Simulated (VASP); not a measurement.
Write the native input for VASP 6.6.1 that does the following.

```yaml
Task: single point
Functional: PBE
Potentials_or_basis: VASP PAW PBE potentials, release 64 (Na_pv, I)
Cutoff: 520 eV
k_mesh: 1 × 1 × 1
Occupations: fermi-dirac, width 0.05 eV
Spin: no spin polarisation
Dipole_correction: no
Further_INCAR_settings: LREAL = Auto; ALGO = Normal; EDIFF = 1e-06; NBANDS = 70
```

The structure of NaI lies in POSCAR:

```
NaI
1.0
    0.0000000000      6.5016870000      6.5016870000
    6.5016870000      0.0000000000      6.5016870000
    6.5016870000      6.5016870000      0.0000000000
Na I
8 8
Direct
   -0.1578513392      0.1212608358      0.0630297952
   -0.0344987386     -0.2101300785      0.5961991096
    0.0261547503      0.5479885451     -0.0360598718
   -0.0781873997      0.4153306673      0.5699520755
    0.5169658275     -0.0021917389      0.0572389904
    0.3559076283      0.0617993453      0.6460784716
    0.4601421139      0.4579580653     -0.1592202147
    0.5510262183      0.5341536743      0.3828852419
    0.2313861003      0.3318677137      0.2281407887
    0.2199198454      0.4248205120      0.6950580672
    0.1930114446      0.9498457862      0.0587078400
    0.2325396470      0.8241245695      0.6464937485
    0.7163448502      0.1501379565      0.3968585384
    0.8243860401      0.1114787593      0.7709998959
    0.7282725237      0.7664626119      0.3814856052
    0.6441097518      0.5916464450      0.9335730865
```

These files were run (other wordings do the same):

INCAR

```
ALGO = Normal
EDIFF = 1E-6
ENCUT = 520
GGA = PE
ISIF = 2
ISMEAR = -1
LASPH = True
LCHARG = False
LREAL = Auto
LWAVE = False
NBANDS = 70
NELM = 100
PREC = Accurate
SIGMA = 0.05
```

KPOINTS

```
k-points
0
Gamma
  1 1 1
```

Potentials or basis: VASP PAW PBE potentials, release 64 (Na_pv, I).

Launch:

```sh
$ cat potpaw_PBE.64/Na_pv/POTCAR potpaw_PBE.64/I/POTCAR > POTCAR
$ mpirun -np 1 vasp_gam > vasp.out
```

Results of the run:

```yaml
Pressure: 3.6 GPa
Largest_force: 1.730 eV/Å
```

Caveat: the k points lie up to 0.84 Å⁻¹ apart, too coarse for converged energies, forces and pressures; forces of over 1 eV/Å act on the atoms, so gaps and moduli don't describe the material at rest.

Wall time 6.7 min on 1 thread of Intel Xeon 8259CL, with other jobs on the host, peak memory 0.64 GiB.
